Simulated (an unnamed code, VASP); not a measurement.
# Zr3PdSe4 in VASP and in the unnamed code

```
Zr Pd Se
1.0
     5.55553    0.00000    0.00000
     0.00000    5.55553    0.00000
     0.00000    0.00000    5.55553
Zr Pd Se
3 1 4
Direct
  0.50000 0.00000 0.00000
  0.00000 0.50000 0.00000
  0.00000 0.00000 0.50000
  0.00000 0.00000 0.00000
  0.00000 0.50000 0.50000
  0.50000 0.00000 0.50000
  0.50000 0.50000 0.00000
  0.50000 0.50000 0.50000
```

Alike in both runs: functional PBE; k mesh 2 × 2 × 2; occupations gaussian, width 0.15 eV; no spin polarisation.

The unnamed code relaxed the structure, and its values are those at the end. VASP's run is a single point on that final structure, the one shown.

|  | VASP | unnamed code |
| --- | --- | --- |
| version | VASP 6.6.1 | unnamed code |
| potentials or method | VASP PAW PBE potentials, release 64 (Zr_sv, Pd, Se) | scalar-relativistic, plane waves, PAW |
| plane-wave cutoff (eV) | 520 | 420 |
| valence electrons in the cell | 70 | 118 |

|  | VASP | unnamed code | unnamed code less VASP |
| --- | --- | --- | --- |
| gap on the k mesh at the Fermi level (eV) | none | none | - |
| pressure (GPa) | 0.0 | 0.0 | -0.06 |

A gap of «none» marks a metal or a gap that the smearing closes. VASP's potentials hold 70 valence electrons a cell and the unnamed code's 118, so a difference there can come from the potentials and not from the codes.

The k mesh is coarse, so the values compare programs but aren't converged.

Time and hardware:

- unnamed code: 12 s of wall time on 1 thread of an Arm Neoverse V2, started by `dft run input.yaml --threads 1 --pin off --max-ram 2560MiB --backend cpu --events-out ev --progress --plain --runs-dir out`.

Each time is that of a single run on a host shared with other jobs, which can slow it. The unnamed code's time covers its whole relaxation, of 4 steps. The unnamed code was a development build. These times show the scale of the cost.
